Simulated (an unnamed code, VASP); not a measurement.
**Two plane-wave programs on Ta2H**

```
Ta H
1.0
     1.76855   -2.47195    0.00000
     1.76855    2.47195    0.00000
     0.00000    0.00000    5.06859
Ta H
2 1
Cartesian
  0.8843 1.2360 1.4193
  0.8843 -1.2360 3.6493
  0.0000 0.0000 0.0000
```

Alike in both runs: task single point; functional PBEsol; k mesh 16 × 16 × 10; occupations gaussian, width 0.1 eV; no spin polarisation.

|  | VASP | unnamed code |
| --- | --- | --- |
| version | VASP 6.6.1 | unnamed code |
| potentials or method | VASP PAW PBE potentials, release 64 (Ta_pv, H) | scalar-relativistic, plane waves, PAW |
| plane-wave cutoff (eV) | 520 | 420 |
| valence electrons in the cell | 23 | 27 |

VASP gave:

* gap on the k mesh at the Fermi level (eV): none
* pressure (GPa): -22.9
* traceless stress, the component that is largest in VASP (GPa): 2.67
* rms of the force components (eV/Å): 0.333

Task: Which values does the unnamed code return?

Result: gap on the k mesh at the Fermi level (eV): none; pressure (GPa): -22.9; traceless stress, the component that is largest in VASP (GPa): 2.70; rms of the force components (eV/Å): 0.340.

VASP's potentials were made for PBE, not for PBEsol. Atom by atom the forces differ by 0.007 eV/Å (rms over components). A gap of «none» marks a metal or a gap that the smearing closes. With one functional, cell and mesh, what is left measures potentials, basis and numerics. VASP's potentials hold 23 valence electrons a cell and the unnamed code's 27, so a difference there can come from the potentials and not from the codes.

Neither program's run includes spin-orbit coupling.
